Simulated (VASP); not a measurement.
# SiNi3 (Pm-3m) in VASP: single point with PBE

Aim: the single point of SiNi3 with PBE.

All numbers are computed with VASP 6.6.1; they aren't measurements. Logs are shortened: lines on timing, memory, paths and dates and some standing lists are left out, and cuts for length are marked.

**1. The cell of the first run**

It takes space group Pm-3m (No. 221, cubic). The conventional cell has a = 3.505 Å, b = 3.505 Å, c = 3.505 Å, α = 90.00°, β = 90.00°, γ = 90.00°. Ni (site symmetry 4/mmm) has 8 Ni at 2.48 Å and 4 Si at 2.48 Å within 3.3 Å. Si (site symmetry m-3m) has 12 Ni at 2.48 Å within 3.3 Å.

**2. Single point, PBE**

The input, INCAR:

```
SYSTEM = SiNi3
PREC = Accurate
ENCUT = 600
EDIFF = 1E-6
ISMEAR = 0
SIGMA = 0.1
LREAL = .False.
LASPH = .True.
NELM = 120
ALGO = Normal
ISIF = 2
LWAVE = .False.
LCHARG = .True.
GGA = PE
LELF = .True.
LVHAR = .True.
NBANDS = 25
GGA_COMPAT = .False.
```

The input, KPOINTS:

```
regular mesh
0
Gamma
  6 6 6
  0 0 0
```

The input, POSCAR:

```
SiNi3
1.0
    3.5050786971      0.0000000000      0.0000000000
    0.0000000000      3.5050786971      0.0000000000
    0.0000000000      0.0000000000      3.5050786971
Ni Si
3 1
Direct
    0.0000000000      0.5000000000      0.5000000000
    0.5000000000      0.0000000000      0.5000000000
    0.5000000000      0.5000000000      0.0000000000
    0.0000000000      0.0000000000      0.0000000000
```

Potentials or basis: VASP PAW PBE potentials, release 64 (Ni, Si).

Run with:

```console
$ cat potpaw_PBE.64/Ni/POTCAR potpaw_PBE.64/Si/POTCAR > POTCAR
$ mpirun -np 1 vasp_std > vasp.out
```

OUTCAR:

```text
SYSTEM = SiNi3
   PREC = Accurate
   ENCUT = 600
   EDIFF = 1E-6
   ISMEAR = 0
   LREAL = .False.
   LASPH = .True.
   NELM = 120
   ISIF = 2
   GGA = PE

 ion  position               nearest neighbor table
   1  0.000  0.500  0.500-   2 2.48   3 2.48   4 2.48   3 2.48   4 2.48   2 2.48   4 2.48   4 2.48
                             2 2.48   3 2.48   3 2.48   2 2.48
   2  0.500  0.000  0.500-   1 2.48   3 2.48   4 2.48   3 2.48   4 2.48   1 2.48   3 2.48   3 2.48
                             1 2.48   4 2.48   4 2.48   1 2.48
   3  0.500  0.500  0.000-   1 2.48   2 2.48   4 2.48   1 2.48   2 2.48   2 2.48   4 2.48   2 2.48
                             1 2.48   4 2.48   1 2.48   4 2.48
   4  0.000  0.000  0.000-   1 2.48   2 2.48   3 2.48   1 2.48   2 2.48   1 2.48   3 2.48   1 2.48
                             2 2.48   3 2.48   2 2.48   3 2.48

  LATTYP: Found a simple cubic cell.
 ALAT       =     3.5050786971

  Lattice vectors:

 A1 = (   3.5050786971,   0.0000000000,   0.0000000000)
 A2 = (   0.0000000000,   3.5050786971,   0.0000000000)
 A3 = (   0.0000000000,   0.0000000000,   3.5050786971)

Analysis of symmetry for initial positions (statically):
=====================================================================
 Subroutine PRICEL returns:
 Original cell was already a primitive cell.

 Routine SETGRP: Setting up the symmetry group for a
 simple cubic supercell.

 Subroutine GETGRP returns: Found 48 space group operations
 (whereof 48 operations were pure point group operations)
 out of a pool of 48 trial point group operations.

The static configuration has the point symmetry O_h .

Analysis of symmetry for dynamics (positions and initial velocities):
=====================================================================
 Subroutine PRICEL returns:
 Original cell was already a primitive cell.

 Routine SETGRP: Setting up the symmetry group for a
 simple cubic supercell.

 Subroutine GETGRP returns: Found 48 space group operations
 (whereof 48 operations were pure point group operations)
 out of a pool of 48 trial point group operations.

The dynamic configuration has the point symmetry O_h .

 Subroutine INISYM returns: Found 48 space group operations
 (whereof 48 operations are pure point group operations),
 and found     1 'primitive' translations

----------------------------------------------------------------------------------------

                                     Primitive cell

  volume of cell :      43.0619

  direct lattice vectors                    reciprocal lattice vectors
[... 88 lines left out ...]
   EDIFFG = 0.1E-04   stopping-criterion for IOM
   NSW    =      0    number of steps for IOM
   IBRION =     -1    ionic relax: 0-MD 1-quasi-New 2-CG
   NFREE  =      0    steps in history (QN), initial steepest desc. (CG)
   ISIF   =      2    stress and relaxation
   ISYM   =      2    0-nonsym 1-usesym 2-fastsym
   POTIM  = 0.5000    time-step for ionic-motion
   TEBEG  =    0.0;   TEEND  =   0.0 temperature during run
   PSTRESS=    0.0 pullay stress
   NELECT =      34.0000    total number of electrons
   NUPDOWN=      -1.0000    fix difference up-down
   EMIN   =  10.00;   EMAX   =-10.00  energy-range for DOS
   EFERMI =   0.00;   METHOD = LEGACY
   ISMEAR =     0;   SIGMA  =   0.10  broadening in eV -4-tet -1-fermi 0-gaus
   EFERMI_NEDOS =   21; number of points for ismear=-14 and -15
   IALGO  =     38    algorithm
   IMIX   =      4    mixing-type and parameters
     AMIX     =   0.40;   BMIX     =  1.00
     AMIX_MAG =   1.60;   BMIX_MAG =  1.00
  volume/ion in A,a.u.               =      10.77        72.65
  Fermi-wavevector in a.u.,A,eV,Ry     =   1.513108  2.859360 31.150496  2.289497
  Thomas-Fermi vector in A             =   2.622943
   LORBIT       =      0    0 simple, 1 ext, 2 COOP (PROOUT), +10 PAW based schemes
   GGA     = PE    functional components
   LHFCALC =     F    Hartree Fock is set to
   AEXX    =    0.0000 exact exchange contribution
   IVDW    =     0    specifies the selected vdW correction
   LEPSILON=     F    determine dielectric tensor
   LRPA    =     F    only Hartree local field effects (RPA)
 non-spin polarized calculation
 Gauss-broadening in eV      SIGMA  =   0.10
  energy-cutoff  :      600.00
  volume of cell :       43.06
 maximum number of plane-waves:      1472
   NGX = 15   NGY = 15   NGZ = 15

 number of electron      33.9999978 magnetization

 Free energy of the ion-electron system (eV)
  ---------------------------------------------------
  ext. energy  EPLUGINS =         0.00000000
  ---------------------------------------------------
  free energy    TOTEN  =       -23.68348038 eV

  energy without entropy =      -23.67482377  energy(sigma->0) =      -23.67915208

 E-fermi :  10.6796     XC(G=0): -13.1026

 val. band max:       10.6498957649   @ k =   0.5000   0.5000   0.3333
 cond. band min:      10.7000931751   @ k =   0.0000   0.0000   0.0000
 fundamental gap:      0.0501974103
 Fermi energy:        10.6796331320

 k-point     1 :       0.0000    0.0000    0.0000
  band No.  band energies     occupation
      1      -1.2644      2.00000
      2       5.7939      2.00000
      3       6.6149      2.00000
      4       6.6149      2.00000
      5       7.1342      2.00000
      6       7.1342      2.00000
[... 549 lines left out ...]
     24      27.2481      0.00000
     25      27.2483      0.00000

------------------------ aborting loop because EDIFF is reached ----------------------------------------

  FORCE on cell =-STRESS in cart. coord.  units (eV):
  Direction    XX          YY          ZZ          XY          YZ          ZX
  --------------------------------------------------------------------------------------
  -------------------------------------------------------------------------------------
  Total        0.0551237      0.0551237      0.0551237     -0.0000000     -0.0000000      0.0000000
  in kB        2.0509539      2.0509539      2.0509539     -0.0000000     -0.0000000      0.0000000
  external PRESSURE =       2.0509539 kB  Pullay stress =       0.0000000 kB

 VOLUME and BASIS-vectors are now :
 -----------------------------------------------------------------------------
  energy-cutoff  :      600.00
  volume of cell :       43.06
      direct lattice vectors                 reciprocal lattice vectors
     3.505078697  0.000000000  0.000000000     0.285300299  0.000000000  0.000000000
     0.000000000  3.505078697  0.000000000     0.000000000  0.285300299  0.000000000
     0.000000000  0.000000000  3.505078697     0.000000000  0.000000000  0.285300299

 POSITION                                       TOTAL-FORCE (eV/Angst)
 -----------------------------------------------------------------------------------
      0.00000      1.75254      1.75254         0.000000      0.000000      0.000000
      1.75254      0.00000      1.75254         0.000000      0.000000      0.000000
      1.75254      1.75254      0.00000         0.000000      0.000000      0.000000
      0.00000      0.00000      0.00000         0.000000      0.000000      0.000000
 -----------------------------------------------------------------------------------
    total drift:                                0.000000      0.000000      0.000000

  FREE ENERGIE OF THE ION-ELECTRON SYSTEM (eV)
  ---------------------------------------------------
  free  energy   TOTEN  =       -23.6834803792 eV

  energy  without entropy=      -23.6748237727  energy(sigma->0) =      -23.67915208
```

OSZICAR:

```text
N       E                     dE             d eps       ncg     rms          rms(c)
DAV:   1     0.216682314074E+03    0.21668E+03   -0.16819E+04  1000   0.202E+03
DAV:   2    -0.147789470120E+02   -0.23146E+03   -0.21768E+03  1001   0.349E+02
DAV:   3    -0.271874394315E+02   -0.12408E+02   -0.11954E+02  1143   0.106E+02
DAV:   4    -0.274052347471E+02   -0.21780E+00   -0.21706E+00  1178   0.126E+01
DAV:   5    -0.274118924228E+02   -0.66577E-02   -0.66568E-02  1232   0.202E+00    0.196E+01
DAV:   6    -0.272854616709E+02    0.12643E+00   -0.33300E+01  1145   0.103E+02    0.170E+01
DAV:   7    -0.237628571336E+02    0.35226E+01   -0.10889E+01  1159   0.575E+01    0.383E+00
DAV:   8    -0.236973459140E+02    0.65511E-01   -0.35028E-01  1153   0.459E+00    0.124E+00
DAV:   9    -0.236852148233E+02    0.12131E-01   -0.16789E-02  1429   0.165E+00    0.450E-01
DAV:  10    -0.236835297063E+02    0.16851E-02   -0.20084E-03  1254   0.375E-01    0.118E-01
DAV:  11    -0.236834951204E+02    0.34586E-04   -0.24558E-04  1507   0.218E-01    0.412E-02
DAV:  12    -0.236834871676E+02    0.79528E-05   -0.34737E-05  1137   0.672E-02    0.186E-02
DAV:  13    -0.236834814503E+02    0.57172E-05   -0.46597E-06  1333   0.200E-02    0.463E-03
DAV:  14    -0.236834803269E+02    0.11235E-05   -0.69965E-07   585   0.718E-03    0.135E-03
DAV:  15    -0.236834803792E+02   -0.52341E-07   -0.96145E-08   539   0.326E-03
   1 F= -.23683480E+02 E0= -.23679152E+02  d E =-.865661E-02
```

Run time: 29 s. Hardware: 1 thread of Intel Xeon (Emerald Rapids), shared host; peak memory 0.16 GiB.

What came out:

| Quantity | Value |
| --- | --- |
| Free energy | -23.6835 eV |
| Pressure | 0.2 GPa |
| Band gap on the k mesh | zero (bands 17 and 18 overlap by 0.24 eV) |

Levels at points of the mesh, in eV from the Fermi level:
```csv
k point,band 15,band 16,band 17,band 18,band 19,band 20
"(0.00, 0.00, 0.00)",-0.63,-0.31,0.02,0.02,0.02,4.82
"(0.50, 0.00, 0.00)",-1.16,-0.57,0.02,3.59,3.59,5.20
"(0.50, 0.50, 0.00)",-1.12,-1.02,-0.96,0.64,0.64,5.58
"(0.50, 0.50, 0.50)",-1.25,-0.41,-0.22,-0.22,-0.22,1.20
```

The gap in the log of VASP goes by the Fermi energy; the results here count the filled bands.